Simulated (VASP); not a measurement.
# Si3Te (Fm-3m) in VASP: relaxation of cell and atoms with PBE

Aim: the relaxation of cell and atoms of Si3Te with PBE.

Everything below comes from runs of VASP 6.6.1. Logs are shortened: lines on timing, memory, paths and dates and some standing lists are left out, and cuts for length are marked.

## (1) The cell of the first run

Symmetry: Fm-3m, No. 225, cubic system. The conventional cell has a = 6.591 Å, b = 6.591 Å, c = 6.591 Å, α = 90.00°, β = 90.00°, γ = 90.00°. Si (site symmetry m-3m) has 8 Si at 2.85 Å and 6 Te at 3.30 Å within 3.8 Å. Si (site symmetry -43m) has 10 Si at 2.85 to 3.30 Å and 4 Te at 2.85 Å within 3.8 Å. Te (site symmetry m-3m) has 14 Si at 2.85 to 3.30 Å within 3.8 Å.

## (2) Relaxation of cell and atoms, PBE

Contents of INCAR:

```
SYSTEM = Si3Te
  PREC = Accurate
  ENCUT = 500
  EDIFF = 1E-7
  ISMEAR = 0
  SIGMA = 0.1
  LREAL = .False.
  LASPH = .True.
  NELM = 120
  ALGO = Normal
  ISIF = 3
  LWAVE = .False.
  LCHARG = .False.
  GGA = PE
  IBRION = 2
  NSW = 100
  EDIFFG = -0.01
  GGA_COMPAT = .False.
  NELMIN = 4
```

Contents of KPOINTS:

```
regular mesh
0
Gamma
  12 12 12
  0 0 0
```

Contents of POSCAR:

```
Si3Te
1.0
    0.0000000000      3.2955482543      3.2955482543
    3.2955482543      0.0000000000      3.2955482543
    3.2955482543      3.2955482543      0.0000000000
Si Te
3 1
Direct
    0.5000000000      0.5000000000      0.5000000000
    0.2500000000      0.2500000000      0.2500000000
    0.7500000000      0.7500000000      0.7500000000
    0.0000000000      0.0000000000      0.0000000000
```

Potentials or basis: VASP PAW PBE potentials, release 64 (Si, Te).

Started as:

```sh
$ cat potpaw_PBE.64/Si/POTCAR potpaw_PBE.64/Te/POTCAR > POTCAR
$ mpirun -np 1 vasp_std > vasp.out
```

OUTCAR:

```text
SYSTEM = Si3Te
   PREC = Accurate
   ENCUT = 500
   EDIFF = 1E-7
   ISMEAR = 0
   LREAL = .False.
   LASPH = .True.
   NELM = 120
   ISIF = 3
   GGA = PE
   IBRION = 2
   NSW = 100
   EDIFFG = -0.01
   NELMIN = 4

 ion  position               nearest neighbor table
   1  0.500  0.500  0.500-   2 2.85   2 2.85   2 2.85   2 2.85   3 2.85   3 2.85   3 2.85   3 2.85
                             4 3.30   4 3.30   4 3.30   4 3.30   4 3.30   4 3.30
   2  0.250  0.250  0.250-   4 2.85   4 2.85   4 2.85   1 2.85   4 2.85   1 2.85   1 2.85   1 2.85

   3  0.750  0.750  0.750-   1 2.85   1 2.85   1 2.85   1 2.85   4 2.85   4 2.85   4 2.85   4 2.85

   4  0.000  0.000  0.000-   3 2.85   3 2.85   3 2.85   2 2.85   3 2.85   2 2.85   2 2.85   2 2.85
                             1 3.30   1 3.30   1 3.30   1 3.30   1 3.30   1 3.30

  LATTYP: Found a face centered cubic cell.
 ALAT       =     6.5910965086

  Lattice vectors:

 A1 = (   0.0000000000,   3.2955482543,   3.2955482543)
 A2 = (   3.2955482543,   0.0000000000,   3.2955482543)
 A3 = (   3.2955482543,   3.2955482543,   0.0000000000)

Analysis of symmetry for initial positions (statically):
=====================================================================
 Subroutine PRICEL returns:
 Original cell was already a primitive cell.

 Routine SETGRP: Setting up the symmetry group for a
 face centered cubic supercell.

 Subroutine GETGRP returns: Found 48 space group operations
 (whereof 48 operations were pure point group operations)
 out of a pool of 48 trial point group operations.

The static configuration has the point symmetry O_h .

Analysis of symmetry for dynamics (positions and initial velocities):
=====================================================================
 Subroutine PRICEL returns:
 Original cell was already a primitive cell.

 Routine SETGRP: Setting up the symmetry group for a
 face centered cubic supercell.

 Subroutine GETGRP returns: Found 48 space group operations
 (whereof 48 operations were pure point group operations)
 out of a pool of 48 trial point group operations.

The dynamic configuration has the point symmetry O_h .

 Subroutine INISYM returns: Found 48 space group operations
 (whereof 48 operations are pure point group operations),
 and found     1 'primitive' translations

----------------------------------------------------------------------------------------

                                     Primitive cell

  volume of cell :      71.5835

  direct lattice vectors                    reciprocal lattice vectors
     0.000000000  3.295548254  3.295548254    -0.151719824  0.151719824  0.151719824
     3.295548254  0.000000000  3.295548254     0.151719824 -0.151719824  0.151719824
     3.295548254  3.295548254  0.000000000     0.151719824  0.151719824 -0.151719824

  length of vectors
     4.660609037  4.660609037  4.660609037     0.262786443  0.262786443  0.262786443

  position of ions in fractional coordinates (direct lattice)
     0.500000000  0.500000000  0.500000000
     0.250000000  0.250000000  0.250000000
     0.750000000  0.750000000  0.750000000
     0.000000000  0.000000000  0.000000000

  ion indices of the primitive-cell ions
   primitive index   ion index
                 1           1
                 2           2
                 3           3
                 4           4

----------------------------------------------------------------------------------------

 KPOINTS: regular mesh

Automatic generation of k-mesh.
 Grid dimensions read from file:
 generate k-points for:   12   12   12

 Generating k-lattice:

  Cartesian coordinates                     Fractional coordinates (reciprocal lattice)
    -0.012643319  0.012643319  0.012643319     0.083333333  0.000000000  0.000000000
     0.012643319 -0.012643319  0.012643319     0.000000000  0.083333333  0.000000000
     0.012643319  0.012643319 -0.012643319     0.000000000  0.000000000  0.083333333

  Length of vectors
     0.021898870  0.021898870  0.021898870

  Shift w.r.t. Gamma in fractional coordinates (k-lattice)
     0.000000000  0.000000000  0.000000000

 Subroutine IBZKPT returns following result:
 ===========================================

 Found     72 irreducible k-points:

 Following reciprocal coordinates:
            Coordinates               Weight
  0.000000  0.000000  0.000000      1.000000
  0.083333  0.000000  0.000000      8.000000
  0.166667  0.000000  0.000000      8.000000
  0.250000  0.000000  0.000000      8.000000
  0.333333  0.000000  0.000000      8.000000
  0.416667  0.000000  0.000000      8.000000
[... 16 lines left out ...]
  0.500000  0.166667  0.000000     24.000000
 -0.416667  0.166667  0.000000     24.000000
 [... further k-points ...]
   k-points           NKPTS =     72   k-points in BZ     NKDIM =     72   number of bands    NBANDS=     13
   number of dos      NEDOS =    301   number of ions     NIONS =      4
   total plane-waves  NPLWV =  46656
   dimension x,y,z NGX =    36 NGY =   36 NGZ =   36
   dimension x,y,z NGXF=    72 NGYF=   72 NGZF=   72
   ions per type =               3   1
   NGX,Y,Z   is equivalent  to a cutoff of  12.84, 12.84, 12.84 a.u.
   NGXF,Y,Z  is equivalent  to a cutoff of  25.68, 25.68, 25.68 a.u.
 SYSTEM =  Si3Te
   PREC   = accura    normal or accurate (medium, high low for compatibility)
   ISTART =      0    job   : 0-new  1-cont  2-samecut
   ICHARG =      2    charge: 1-file 2-atom 10-const
   ISPIN  =      1    spin polarized calculation?
   LNONCOLLINEAR =      F non collinear calculations
   LSORBIT =      F    spin-orbit coupling
   LASPH  =      T    aspherical Exc in radial PAW
   ENCUT  =  500.0 eV  36.75 Ry    6.06 a.u.   8.50  8.50  8.50*2*pi/ulx,y,z
   NELM   =    120;   NELMIN=  4; NELMDL= -5     # of ELM steps
   EDIFF  = 0.1E-06   stopping-criterion for ELM
   LREAL  =      F    real-space projection
   EDIFFG = -.1E-01   stopping-criterion for IOM
   NSW    =    100    number of steps for IOM
   IBRION =      2    ionic relax: 0-MD 1-quasi-New 2-CG
   NFREE  =      1    steps in history (QN), initial steepest desc. (CG)
   ISIF   =      3    stress and relaxation
   ISYM   =      2    0-nonsym 1-usesym 2-fastsym
   POTIM  = 0.5000    time-step for ionic-motion
   TEBEG  =    0.0;   TEEND  =   0.0 temperature during run
   PSTRESS=    0.0 pullay stress
   NELECT =      18.0000    total number of electrons
   NUPDOWN=      -1.0000    fix difference up-down
   EMIN   =  10.00;   EMAX   =-10.00  energy-range for DOS
   EFERMI =   0.00;   METHOD = LEGACY
   ISMEAR =     0;   SIGMA  =   0.10  broadening in eV -4-tet -1-fermi 0-gaus
   EFERMI_NEDOS =   21; number of points for ismear=-14 and -15
   IALGO  =     38    algorithm
   IMIX   =      4    mixing-type and parameters
     AMIX     =   0.40;   BMIX     =  1.00
     AMIX_MAG =   1.60;   BMIX_MAG =  1.00
  volume/ion in A,a.u.               =      17.90       120.77
  Fermi-wavevector in a.u.,A,eV,Ry     =   1.033304  1.952661 14.527166  1.067717
  Thomas-Fermi vector in A             =   2.167544
   LORBIT       =      0    0 simple, 1 ext, 2 COOP (PROOUT), +10 PAW based schemes
   GGA     = PE    functional components
   LHFCALC =     F    Hartree Fock is set to
   AEXX    =    0.0000 exact exchange contribution
   IVDW    =     0    specifies the selected vdW correction
   LEPSILON=     F    determine dielectric tensor
   LRPA    =     F    only Hartree local field effects (RPA)
 conjugate gradient relaxation of ions
 non-spin polarized calculation
 Gauss-broadening in eV      SIGMA  =   0.10
  energy-cutoff  :      500.00
  volume of cell :       71.58
 maximum number of plane-waves:      1853
 NGX is ok and might be reduce to    36
   NGX = 17   NGY = 17   NGZ = 17

--------------------------------------- Ionic step        1  -------------------------------------------

 number of electron      18.0000001 magnetization

 Free energy of the ion-electron system (eV)
  ---------------------------------------------------
  ext. energy  EPLUGINS =         0.00000000
  ---------------------------------------------------
  free energy    TOTEN  =       -16.55144303 eV

  energy without entropy =      -16.53891655  energy(sigma->0) =      -16.54517979

------------------------ aborting loop because EDIFF is reached ----------------------------------------

  FORCE on cell =-STRESS in cart. coord.  units (eV):
  Direction    XX          YY          ZZ          XY          YZ          ZX
  --------------------------------------------------------------------------------------
  -------------------------------------------------------------------------------------
  Total        1.3750261      1.3750261      1.3750261      0.0000000      0.0000000      0.0000000
  in kB       30.7757408     30.7757408     30.7757408      0.0000000      0.0000000      0.0000000
  external PRESSURE =      30.7757408 kB  Pullay stress =       0.0000000 kB
[... 61 lines left out ...]
  energy  without entropy=      -16.5638692272  energy(sigma->0) =      -16.57092376

--------------------------------------- Ionic step        3  -------------------------------------------

 number of electron      17.9999998 magnetization

 Free energy of the ion-electron system (eV)
  ---------------------------------------------------
  ext. energy  EPLUGINS =         0.00000000
  ---------------------------------------------------
  free energy    TOTEN  =       -16.57906052 eV

  energy without entropy =      -16.56524253  energy(sigma->0) =      -16.57215152

 E-fermi :   8.8995     XC(G=0): -10.6823

 val. band max:        8.8896721588   @ k =  -0.4167   0.3333   0.0833
 cond. band min:       8.9050616209   @ k =   0.5000   0.3333   0.0000
 fundamental gap:      0.0153894620
 Fermi energy:         8.8994575219

 k-point     1 :       0.0000    0.0000    0.0000
  band No.  band energies     occupation
      1      -5.3666      2.00000
      2       1.8686      2.00000
      3       4.2244      2.00000
      4       5.0988      2.00000
      5       5.0988      2.00000
      6       5.0988      2.00000
      7       6.4973      2.00000
      8       6.4973      2.00000
      9       6.4973      2.00000
     10       7.1112      2.00000
     11       7.8514      2.00000
     12       7.8514      2.00000
     13       7.8514      2.00000
[... 353 lines left out ...]
 k-point    24 :      -0.4167    0.1667    0.0000
  band No.  band energies     occupation
      1      -3.8616      2.00000
      2      -1.2527      2.00000
      3       1.2542      2.00000
      4       2.9900      2.00000
      5       3.7651      2.00000
      6       5.3763      2.00000
      7       6.7575      2.00000
      8       7.7949      2.00000
      9       8.2808      2.00000
     10       8.6743      1.99855
     11       9.8746      0.00000
     12      12.1054      0.00000
     13      13.2965      0.00000

 [... further k-points ...]

------------------------ aborting loop because EDIFF is reached ----------------------------------------

  FORCE on cell =-STRESS in cart. coord.  units (eV):
  Direction    XX          YY          ZZ          XY          YZ          ZX
  --------------------------------------------------------------------------------------
  -------------------------------------------------------------------------------------
  Total        0.0038051      0.0038051      0.0038051     -0.0000000      0.0000000     -0.0000000
  in kB        0.0817484      0.0817484      0.0817484     -0.0000000      0.0000000     -0.0000000
  external PRESSURE =       0.0817484 kB  Pullay stress =       0.0000000 kB
[... 19 lines left out ...]
  FREE ENERGIE OF THE ION-ELECTRON SYSTEM (eV)
  ---------------------------------------------------
  free  energy   TOTEN  =       -16.5790605206 eV

  energy  without entropy=      -16.5652425274  energy(sigma->0) =      -16.57215152

 reached required accuracy - stopping structural energy minimisation
```

It took 2.3 min on 1 thread of Intel Xeon (Emerald Rapids), shared host; peak memory 0.25 GiB.

What came out:

```yaml
Free_energy: -16.5791 eV
Relaxed_volume: 18.64 Å³/atom
Relaxed_cell: a = 4.725 Å, b = 4.725 Å, c = 4.725 Å, α = 60.00°, β = 60.00°, γ = 60.00°
Space_group_after_relaxing_to_0.1_Å: Fm-3m (No. 225)
Energy_gained_by_relaxing: 6.9 meV/atom
Ionic_steps: 3
Pressure_after_relaxing: 0.0 GPa
```

Step by step:
```
step  energy change (eV)  largest force (eV/Å)  pressure (GPa)  volume (Å³)
   1              0.0000                0.0000            3.08        71.58
   2             -0.0265                0.0000           -0.55        75.20
   3             -0.0276                0.0000            0.01        74.58
```

Final structure:
```xyz
4
Lattice="0.0000 3.3408 3.3408 3.3408 0.0000 3.3408 3.3408 3.3408 0.0000" Properties=species:S:1:pos:R:3 pbc="T T T"
Si    3.3408    3.3408    3.3408
Si    1.6704    1.6704    1.6704
Si    5.0113    5.0113    5.0113
Te    0.0000    0.0000    0.0000
```

Levels at points of the mesh, in eV from the Fermi level:
```tsv
k point	band 6	band 7	band 8	band 9	band 10	band 11	band 12	band 13
(0.00, 0.00, 0.00)	-3.80	-2.40	-2.40	-2.40	-1.79	-1.05	-1.05	-1.05
(0.50, 0.00, 0.00)	-4.59	-3.14	-3.14	0.22	0.94	2.26	2.26	2.88
(0.50, 0.50, 0.00)	-6.32	1.28	1.28	1.68	2.17	2.17	2.26	3.54
```

Caveat: the highest band is partly filled, so the run has too few bands; spin-orbit coupling is left out, which moves the levels of the heavy elements.
